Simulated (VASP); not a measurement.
Input of a VASP 6.6.1 run:

The input POSCAR:

```
AlBP2
1.0
    3.4921110836      0.0000000000      0.0000000000
    0.0000000000      3.4921110836      0.0000000000
    0.0000000000      0.0000000000      5.2135754173
B P Al
1 2 1
Direct
    0.0000000000      0.0000000000      0.0000000000
    0.0000000000      0.5000000000      0.2091361165
    0.5000000000      0.0000000000      0.7908638835
    0.5000000000      0.5000000000      0.5000000000
```

The input INCAR.step1:

```
SYSTEM = AlBP2
PREC = Accurate
ENCUT = 550
ISMEAR = 0
SIGMA = 0.01
LREAL = .FALSE.
LASPH = .TRUE.
NELM = 120
NBANDS = 16
GGA = PE
ALGO = Normal
EDIFF = 1E-5
LWAVE = .TRUE.
LCHARG = .FALSE.
GGA_COMPAT = .FALSE.
```

The input INCAR.step2:

```
SYSTEM = AlBP2
PREC = Accurate
ENCUT = 550
EDIFF = 1E-6
ISMEAR = 0
SIGMA = 0.01
LREAL = .FALSE.
LASPH = .TRUE.
NELM = 120
ALGO = Normal
ISIF = 2
LWAVE = .FALSE.
LCHARG = .FALSE.
METAGGA = R2SCAN
LMIXTAU = .TRUE.
NBANDS = 16
ISTART = 1
GGA_COMPAT = .FALSE.
```

KPOINTS

```
regular mesh
0
G
  4 4 4
  0 0 0
```

Potentials or basis: VASP PAW PBE potentials, release 64 (B, P, Al).

Launch:

```sh
$ cat potpaw_PBE.64/B/POTCAR potpaw_PBE.64/P/POTCAR potpaw_PBE.64/Al/POTCAR > POTCAR
$ cp INCAR.step1 INCAR
$ mpirun -np 1 vasp_std > vasp.out
$ cp INCAR.step2 INCAR
$ mpirun -np 1 vasp_std > vasp.out
```

(1) Estimate the pressure.

(2) What does it give for the band gap on the k mesh?

Answers

(1) -0.1 GPa.

(2) 1.05 eV.

Caveat: the k points lie up to 0.45 Å⁻¹ apart; the PAW data sets were made with another functional, which shifts forces and pressure a little.

Cost: the r2SCAN single point behind this (4 atoms in its input) needed 1.8 min of wall time on one MPI rank of Intel Xeon 8481C. The host was shared, so the time is rough.
